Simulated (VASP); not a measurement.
# HfS2 in VASP: a series of runs

Runs on HfS2. Level: PBE+D3(BJ). Tasks: single point.

Everything below comes from runs of VASP 6.6.1. Logs are shortened: lines on timing, memory, paths and dates and some standing lists are left out, and cuts for length are marked.

## (1) The cell of the first run

The cell holds a slab with vacuum, 3 atoms: a = 3.618 Å, b = 3.618 Å, c = 32.000 Å, α = 90.00°, β = 90.00°, γ = 120.00°.

## (2) Single point, PBE+D3(BJ)

Contents of INCAR:

```
SYSTEM = HfS2
ALGO = Normal ; DIPOL = 0.5 0.5 0.500
EDIFF = 1E-6 ; ENCUT = 400
GGA = PE ; GGA_COMPAT = .FALSE.
IDIPOL = 3 ; ISIF = 2
ISMEAR = 0 ; IVDW = 12
LASPH = .TRUE. ; LCHARG = .FALSE.
LDIPOL = .TRUE. ; LREAL = .FALSE.
LWAVE = .FALSE. ; NBANDS = 18
NELM = 120 ; NELMDL = -8
PREC = Accurate ; SIGMA = 0.02
```

Contents of KPOINTS:

```
k-points
0
G
  9 9 1
  0 0 0
```

Contents of POSCAR:

```
HfS2
1.0
    3.6180000000      0.0000000000      0.0000000000
   -1.8090000000      3.1332799109      0.0000000000
    0.0000000000      0.0000000000     32.0000000000
Hf S
1 2
Direct
    0.0000000000      0.0000000000      0.5000000000
    0.3333333333      0.6666666667      0.5431250000
    0.6666666667      0.3333333333      0.4568750000
```

Potentials or basis: VASP PAW PBE potentials, release 64 (Hf_pv, S).

On the command line:

```
cat potpaw_PBE.64/Hf_pv/POTCAR potpaw_PBE.64/S/POTCAR > POTCAR
mpirun -np 1 vasp_std > vasp.out
```

OUTCAR:

```text
SYSTEM = HfS2
   EDIFF = 1E-6
   ENCUT = 400
   GGA = PE
   ISIF = 2
   ISMEAR = 0
   IVDW = 12
   LASPH = .TRUE.
   LREAL = .FALSE.
   NELM = 120
   NELMDL = -8
   PREC = Accurate
 IVDW          = 12

 ion  position               nearest neighbor table
   1  0.000  0.000  0.500-   2 2.50   3 2.50   3 2.50   2 2.50   3 2.50   2 2.50
   2  0.333  0.667  0.543-   1 2.50   1 2.50   1 2.50
   3  0.667  0.333  0.457-   1 2.50   1 2.50   1 2.50

  LATTYP: Found a hexagonal cell.
 ALAT       =     3.6180000000
 C/A-ratio  =     8.8446655611

  Lattice vectors:

 A1 = (   3.6180000000,   0.0000000000,   0.0000000000)
 A2 = (  -1.8090000000,   3.1332799109,   0.0000000000)
 A3 = (   0.0000000000,   0.0000000000,  32.0000000000)

Analysis of symmetry for initial positions (statically):
=====================================================================
 Subroutine PRICEL returns:
 Original cell was already a primitive cell.

 Routine SETGRP: Setting up the symmetry group for a
 hexagonal supercell.

 Subroutine GETGRP returns: Found 12 space group operations
 (whereof 12 operations were pure point group operations)
 out of a pool of 24 trial point group operations.

The static configuration has the point symmetry D_3d.

Analysis of symmetry for dynamics (positions and initial velocities):
=====================================================================
 Subroutine PRICEL returns:
 Original cell was already a primitive cell.

 Routine SETGRP: Setting up the symmetry group for a
 hexagonal supercell.

 Subroutine GETGRP returns: Found 12 space group operations
 (whereof 12 operations were pure point group operations)
 out of a pool of 24 trial point group operations.

The dynamic configuration has the point symmetry D_3d.

 Subroutine INISYM returns: Found 12 space group operations
 (whereof 12 operations are pure point group operations),
 and found     1 'primitive' translations

----------------------------------------------------------------------------------------

                                     Primitive cell

  volume of cell :     362.7586

  direct lattice vectors                    reciprocal lattice vectors
     3.618000000  0.000000000  0.000000000     0.276395799  0.159577189  0.000000000
    -1.809000000  3.133279911  0.000000000     0.000000000  0.319154378  0.000000000
     0.000000000  0.000000000 32.000000000     0.000000000  0.000000000  0.031250000

  length of vectors
     3.618000000  3.618000000 32.000000000     0.319154378  0.319154378  0.031250000

  position of ions in fractional coordinates (direct lattice)
     0.000000000  0.000000000  0.500000000
     0.333333333  0.666666667  0.543125000
     0.666666667  0.333333333  0.456875000

  ion indices of the primitive-cell ions
   primitive index   ion index
                 1           1
                 2           2
                 3           3

----------------------------------------------------------------------------------------

 KPOINTS: k-points

Automatic generation of k-mesh.
 Grid dimensions read from file:
 generate k-points for:    9    9    1

 Generating k-lattice:

  Cartesian coordinates                     Fractional coordinates (reciprocal lattice)
     0.030710644  0.017730799  0.000000000     0.111111111  0.000000000  0.000000000
     0.000000000  0.035461598  0.000000000     0.000000000  0.111111111  0.000000000
     0.000000000  0.000000000  0.031250000     0.000000000  0.000000000  1.000000000

  Length of vectors
     0.035461598  0.035461598  0.031250000

  Shift w.r.t. Gamma in fractional coordinates (k-lattice)
     0.000000000  0.000000000  0.000000000

 Subroutine IBZKPT returns following result:
 ===========================================

 Found     12 irreducible k-points:

 Following reciprocal coordinates:
            Coordinates               Weight
  0.000000  0.000000  0.000000      1.000000
  0.111111 -0.000000  0.000000      6.000000
  0.222222  0.000000  0.000000      6.000000
  0.333333  0.000000  0.000000      6.000000
  0.444444  0.000000  0.000000      6.000000
  0.111111  0.111111  0.000000      6.000000
  0.222222  0.111111  0.000000     12.000000
  0.333333  0.111111  0.000000     12.000000
  0.444444  0.111111  0.000000      6.000000
  0.222222  0.222222  0.000000      6.000000
  0.333333  0.222222  0.000000     12.000000
  0.333333  0.333333  0.000000      2.000000
   k-points           NKPTS =     12   k-points in BZ     NKDIM =     12   number of bands    NBANDS=     18
   number of dos      NEDOS =    301   number of ions     NIONS =      3
   total plane-waves  NPLWV = 120960
   dimension x,y,z NGX =    24 NGY =   24 NGZ =  210
   dimension x,y,z NGXF=    48 NGYF=   48 NGZF=  420
   ions per type =               1   2
   NGX,Y,Z   is equivalent  to a cutoff of  11.03, 11.03, 10.91 a.u.
   NGXF,Y,Z  is equivalent  to a cutoff of  22.06, 22.06, 21.82 a.u.
 SYSTEM =  HfS2
   PREC   = accura    normal or accurate (medium, high low for compatibility)
   ISTART =      0    job   : 0-new  1-cont  2-samecut
   ICHARG =      2    charge: 1-file 2-atom 10-const
   ISPIN  =      1    spin polarized calculation?
   LNONCOLLINEAR =      F non collinear calculations
   LSORBIT =      F    spin-orbit coupling
   LASPH  =      T    aspherical Exc in radial PAW
   ENCUT  =  400.0 eV  29.40 Ry    5.42 a.u.   5.90  5.90 52.18*2*pi/ulx,y,z
   NELM   =    120;   NELMIN=  2; NELMDL= -8     # of ELM steps
   EDIFF  = 0.1E-05   stopping-criterion for ELM
   LREAL  =      F    real-space projection
   EDIFFG = 0.1E-04   stopping-criterion for IOM
   NSW    =      0    number of steps for IOM
   IBRION =     -1    ionic relax: 0-MD 1-quasi-New 2-CG
   NFREE  =      0    steps in history (QN), initial steepest desc. (CG)
   ISIF   =      2    stress and relaxation
   ISYM   =      2    0-nonsym 1-usesym 2-fastsym
   POTIM  = 0.5000    time-step for ionic-motion
   TEBEG  =    0.0;   TEEND  =   0.0 temperature during run
   PSTRESS=    0.0 pullay stress
   NELECT =      22.0000    total number of electrons
   NUPDOWN=      -1.0000    fix difference up-down
   EMIN   =  10.00;   EMAX   =-10.00  energy-range for DOS
   EFERMI =   0.00;   METHOD = LEGACY
   ISMEAR =     0;   SIGMA  =   0.02  broadening in eV -4-tet -1-fermi 0-gaus
   EFERMI_NEDOS =   21; number of points for ismear=-14 and -15
   IALGO  =     38    algorithm
   IMIX   =      4    mixing-type and parameters
     AMIX     =   0.40;   BMIX     =  1.00
     AMIX_MAG =   1.60;   BMIX_MAG =  1.00
  volume/ion in A,a.u.               =     120.92       816.01
  Fermi-wavevector in a.u.,A,eV,Ry     =   0.643196  1.215464  5.628740  0.413701
  Thomas-Fermi vector in A             =   1.710116
   LORBIT       =      0    0 simple, 1 ext, 2 COOP (PROOUT), +10 PAW based schemes
   GGA     = PE    functional components
   LHFCALC =     F    Hartree Fock is set to
   AEXX    =    0.0000 exact exchange contribution
   IVDW    =    12    specifies the selected vdW correction
   LEPSILON=     F    determine dielectric tensor
   LRPA    =     F    only Hartree local field effects (RPA)
 non-spin polarized calculation
 Gauss-broadening in eV      SIGMA  =   0.02
  energy-cutoff  :      400.00
  volume of cell :      362.76
 maximum number of plane-waves:      6638
 NGX is ok and might be reduce to    24
   NGX = 11   NGY = 11   NGZ =105

 number of electron      22.0000008 magnetization

 dipolmoment           0.000000      0.000000     -0.000000 electrons x Angstroem

 Free energy of the ion-electron system (eV)
  ---------------------------------------------------
  ext. energy  EPLUGINS =         0.00000000
  ---------------------------------------------------
  free energy    TOTEN  =       -22.84633823 eV

  energy without entropy =      -22.84633823  energy(sigma->0) =      -22.84633823

 E-fermi :  -4.5290     XC(G=0):  -2.0734

 val. band max:       -4.6306875542   @ k =   0.0000   0.0000   0.0000
 cond. band min:      -3.1649547404   @ k =   0.4444   0.0000   0.0000
 fundamental gap:      1.4657328138
 Fermi energy:        -4.5289503183

 k-point     1 :       0.0000    0.0000    0.0000
  band No.  band energies     occupation
      1     -35.1184      2.00000
      2     -34.9890      2.00000
      3     -34.9890      2.00000
      4     -17.6259      2.00000
      5     -16.0091      2.00000
      6      -8.7127      2.00000
[... 10 lines left out ...]
     17       1.5263      0.00000
     18       1.6632      0.00000

 k-point     2 :       0.1111   -0.0000    0.0000
  band No.  band energies     occupation
      1     -35.1135      2.00000
      2     -35.0144      2.00000
      3     -34.9946      2.00000
      4     -17.4743      2.00000
      5     -16.0320      2.00000
      6      -8.5583      2.00000
[... 10 lines left out ...]
     17       1.4177      0.00000
     18       1.6048      0.00000

 k-point     3 :       0.2222    0.0000    0.0000
  band No.  band energies     occupation
      1     -35.1015      2.00000
      2     -35.0775      2.00000
      3     -35.0088      2.00000
      4     -17.0721      2.00000
      5     -16.0844      2.00000
      6      -8.2807      2.00000
[... 10 lines left out ...]
     17       1.9809      0.00000
     18       2.2614      0.00000

 k-point     4 :       0.3333    0.0000    0.0000
  band No.  band energies     occupation
      1     -35.1494      2.00000
      2     -35.0864      2.00000
      3     -35.0248      2.00000
      4     -16.6126      2.00000
      5     -16.0867      2.00000
      6      -8.7537      2.00000
[... 123 lines left out ...]
      4     -16.3368      2.00000
      5     -16.1463      2.00000
      6      -8.5447      2.00000
[... 10 lines left out ...]
     17       3.2686      0.00000
     18       3.4519      0.00000

 k-point    11 :       0.3333    0.2222    0.0000
  band No.  band energies     occupation
      1     -35.1677      2.00000
      2     -35.0884      2.00000
      3     -35.0732      2.00000
      4     -16.1992      2.00000
      5     -16.0084      2.00000
      6      -8.8821      2.00000
[... 10 lines left out ...]
     17       3.3630      0.00000
     18       3.7526      0.00000

 k-point    12 :       0.3333    0.3333    0.0000
  band No.  band energies     occupation
      1     -35.1355      2.00000
      2     -35.1355      2.00000
      3     -35.0712      2.00000
      4     -16.0566      2.00000
      5     -16.0566      2.00000
      6      -8.4601      2.00000
[... 10 lines left out ...]
     17       3.7879      0.00000
     18       4.5150      0.00000

------------------------ aborting loop because EDIFF is reached ----------------------------------------

 vacuum level on the upper side and lower side of the slab       (xc-potential included)        -0.006        -0.006

 Edisp (eV)   -0.69612

 E8    (eV) :    -0.3196

  FORCE on cell =-STRESS in cart. coord.  units (eV):
  Direction    XX          YY          ZZ          XY          YZ          ZX
  --------------------------------------------------------------------------------------
  -------------------------------------------------------------------------------------
  Total       1.40571     1.40571     2.41192    -0.00000    -0.00000     0.00000
  in kB       6.20853     6.20853    10.65258    -0.00000    -0.00000     0.00000
  external pressure =        7.69 kB  Pullay stress =        0.00 kB

 VOLUME and BASIS-vectors are now :
 -----------------------------------------------------------------------------
  energy-cutoff  :      400.00
  volume of cell :      362.76
      direct lattice vectors                 reciprocal lattice vectors
     3.618000000  0.000000000  0.000000000     0.276395799  0.159577189  0.000000000
    -1.809000000  3.133279911  0.000000000     0.000000000  0.319154378  0.000000000
     0.000000000  0.000000000 32.000000000     0.000000000  0.000000000  0.031250000

 POSITION                                       TOTAL-FORCE (eV/Angst)
 -----------------------------------------------------------------------------------
      0.00000      0.00000     16.00000         0.000000     -0.000000      0.000000
     -0.00000      2.08885     17.38000         0.000000     -0.000000      0.883526
      1.80900      1.04443     14.62000        -0.000000      0.000000     -0.883526
 -----------------------------------------------------------------------------------
    total drift:                                0.000000     -0.000000      0.000000

  FREE ENERGIE OF THE ION-ELECTRON SYSTEM (eV)
  ---------------------------------------------------
  free  energy   TOTEN  =       -23.5424532895 eV

  energy  without entropy=      -23.5424532895  energy(sigma->0) =      -23.54245329

 vacuum level on the upper side and lower side of the slab         1.740         1.740
```

It took 75 s on 1 thread of Intel Xeon 6975P-C, shared host; peak memory 0.33 GiB.

What came out:

```
Free energy                : -23.5425 eV
Largest force              : 0.884 eV/Å
Band gap on the k mesh     : 1.47 eV, indirect (least direct gap 2.08 eV)
Dispersion energy per atom : -0.232 eV
```

Forces on the atoms (eV/Å):
```
Hf   0.000  0.000  0.000
S    0.000  0.000  0.884
S    0.000  0.000 -0.884
```

Caveat: spin-orbit coupling is left out, which moves the levels of the heavy elements.

## (3) Single point, PBE+D3(BJ)

Contents of INCAR:

```
SYSTEM = HfS2
ALGO = Normal
DIPOL = 0.5 0.5 0.500
EDIFF = 1E-6
ENCUT = 400
GGA = PE
GGA_COMPAT = .False.
IDIPOL = 3
ISIF = 2
ISMEAR = 0
IVDW = 12
LASPH = .True.
LCHARG = .True.
LDIPOL = .True.
LELF = .True.
LREAL = .False.
LVACPOTAV = .True.
LVHAR = .True.
LWAVE = .False.
NBANDS = 18
NELM = 120
NELMDL = -8
PREC = Accurate
SIGMA = 0.02
```

Contents of KPOINTS:

```
k-points
0
Gamma
  9 9 1
  0 0 0
```

Contents of POSCAR:

```
HfS2
1.0
    3.6180000000      0.0000000000      0.0000000000
   -1.8090000000      3.1332799109      0.0000000000
    0.0000000000      0.0000000000     32.0000000000
Hf S
1 2
Direct
    0.0000000000      0.0000000000      0.5000000000
    0.3333333333      0.6666666667      0.5454843750
    0.6666666667      0.3333333333      0.4545156250
```

Potentials or basis: VASP PAW PBE potentials, release 64 (Hf_pv, S).

On the command line:

```
cat potpaw_PBE.64/Hf_pv/POTCAR potpaw_PBE.64/S/POTCAR > POTCAR
mpirun -np 1 vasp_std > vasp.out
```

OUTCAR:

```text
SYSTEM = HfS2
   EDIFF = 1E-6
   ENCUT = 400
   GGA = PE
   ISIF = 2
   ISMEAR = 0
   IVDW = 12
   LASPH = .True.
   LREAL = .False.
   NELM = 120
   NELMDL = -8
   PREC = Accurate
 IVDW          = 12

 ion  position               nearest neighbor table
   1  0.000  0.000  0.500-   2 2.55   3 2.55   3 2.55   2 2.55   3 2.55   2 2.55
   2  0.333  0.667  0.545-   1 2.55   1 2.55   1 2.55
   3  0.667  0.333  0.455-   1 2.55   1 2.55   1 2.55

  LATTYP: Found a hexagonal cell.
 ALAT       =     3.6180000000
 C/A-ratio  =     8.8446655611

  Lattice vectors:

 A1 = (   3.6180000000,   0.0000000000,   0.0000000000)
 A2 = (  -1.8090000000,   3.1332799109,   0.0000000000)
 A3 = (   0.0000000000,   0.0000000000,  32.0000000000)

Analysis of symmetry for initial positions (statically):
=====================================================================
 Subroutine PRICEL returns:
 Original cell was already a primitive cell.

 Routine SETGRP: Setting up the symmetry group for a
 hexagonal supercell.

 Subroutine GETGRP returns: Found 12 space group operations
 (whereof 12 operations were pure point group operations)
[... 160 lines left out ...]
 fundamental gap:      1.2454228356
 Fermi energy:        -4.3862280383

 k-point     1 :       0.0000    0.0000    0.0000
  band No.  band energies     occupation
      1     -35.2408      2.00000
      2     -35.1285      2.00000
      3     -35.1285      2.00000
      4     -17.4357      2.00000
      5     -16.0488      2.00000
      6      -8.7014      2.00000
[... 229 lines left out ...]
      5     -15.9674      2.00000
      6      -8.3257      2.00000
[... 10 lines left out ...]
     17       3.3626      0.00000
     18       4.5709      0.00000

------------------------ aborting loop because EDIFF is reached ----------------------------------------

 vacuum level on the upper side and lower side of the slab       (xc-potential included)        -0.139        -0.139

 Edisp (eV)   -0.68533

 E8    (eV) :    -0.3147

  FORCE on cell =-STRESS in cart. coord.  units (eV):
  Direction    XX          YY          ZZ          XY          YZ          ZX
  --------------------------------------------------------------------------------------
  -------------------------------------------------------------------------------------
  Total      -0.25266    -0.25266    -0.21203     0.00000     0.00000     0.00000
  in kB      -1.11590    -1.11590    -0.93647     0.00000     0.00000     0.00000
  external pressure =       -1.06 kB  Pullay stress =        0.00 kB

 VOLUME and BASIS-vectors are now :
 -----------------------------------------------------------------------------
  energy-cutoff  :      400.00
  volume of cell :      362.76
      direct lattice vectors                 reciprocal lattice vectors
     3.618000000  0.000000000  0.000000000     0.276395799  0.159577189  0.000000000
    -1.809000000  3.133279911  0.000000000     0.000000000  0.319154378  0.000000000
     0.000000000  0.000000000 32.000000000     0.000000000  0.000000000  0.031250000

 POSITION                                       TOTAL-FORCE (eV/Angst)
 -----------------------------------------------------------------------------------
      0.00000      0.00000     16.00000        -0.000000      0.000000      0.000000
     -0.00000      2.08885     17.45550         0.000000      0.000000     -0.064134
      1.80900      1.04443     14.54450        -0.000000     -0.000000      0.064134
 -----------------------------------------------------------------------------------
    total drift:                               -0.000000      0.000000      0.000000

  FREE ENERGIE OF THE ION-ELECTRON SYSTEM (eV)
  ---------------------------------------------------
  free  energy   TOTEN  =       -23.6034779401 eV

  energy  without entropy=      -23.6034779401  energy(sigma->0) =      -23.60347794

 vacuum level on the upper side and lower side of the slab         1.759         1.759
```

OSZICAR:

```text
N       E                     dE             d eps       ncg     rms          rms(c)
DAV:   1     0.107547837257E+03    0.10755E+03   -0.81206E+03   536   0.689E+02
DAV:   2    -0.101066018801E+02   -0.11765E+03   -0.11448E+03   606   0.154E+02
DAV:   3    -0.245315617895E+02   -0.14425E+02   -0.14378E+02   592   0.541E+01
[... 18 lines left out ...]
DAV:  22    -0.229181397521E+02   -0.10697E-04   -0.16360E-07   518   0.160E-03    0.179E-03
DAV:  23    -0.229181464110E+02   -0.66589E-05   -0.12739E-07   456   0.106E-03    0.438E-04
DAV:  24    -0.229181495214E+02   -0.31104E-05   -0.77955E-08   470   0.713E-04    0.116E-04
DAV:  25    -0.229181505490E+02   -0.10276E-05   -0.18797E-08   468   0.358E-04    0.440E-04
DAV:  26    -0.229181511018E+02   -0.55281E-06   -0.58699E-09   446   0.202E-04
   1 F= -.23603478E+02 E0= -.23603478E+02  d E =-.114689E-46
```

stdout:

```text
POSCAR found type information on POSCAR HfS
 POSCAR found :  2 types and       3 ions
 scaLAPACK will be used
 LDA part: xc-table for (Slater+PW92), standard interpolation
 POSCAR, INCAR and KPOINTS ok, starting setup
 FFT: planning ... GRIDC
 FFT: planning ... GRID_SOFT
 FFT: planning ... GRID
 WAVECAR not read
 entering main loop
```

Run time: 1.7 min. Hardware: 1 thread of Intel Xeon 6975P-C, shared host; peak memory 0.33 GiB.

What came out:

```
Free energy                            : -23.6035 eV
Largest force                          : 0.064 eV/Å
Band gap on the k mesh                 : 1.25 eV, indirect (least direct gap 2.08 eV)
Dispersion energy per atom             : -0.228 eV
Ionisation potential of the upper face : 6.35 eV
```

Forces in eV/Å, atoms in the order of the input:
```
Hf   0.000  0.000  0.000
S    0.000  0.000 -0.064
S    0.000  0.000  0.064
```

Caveat: spin-orbit coupling is left out, which moves the levels of the heavy elements.

[end of part 1 of 2]
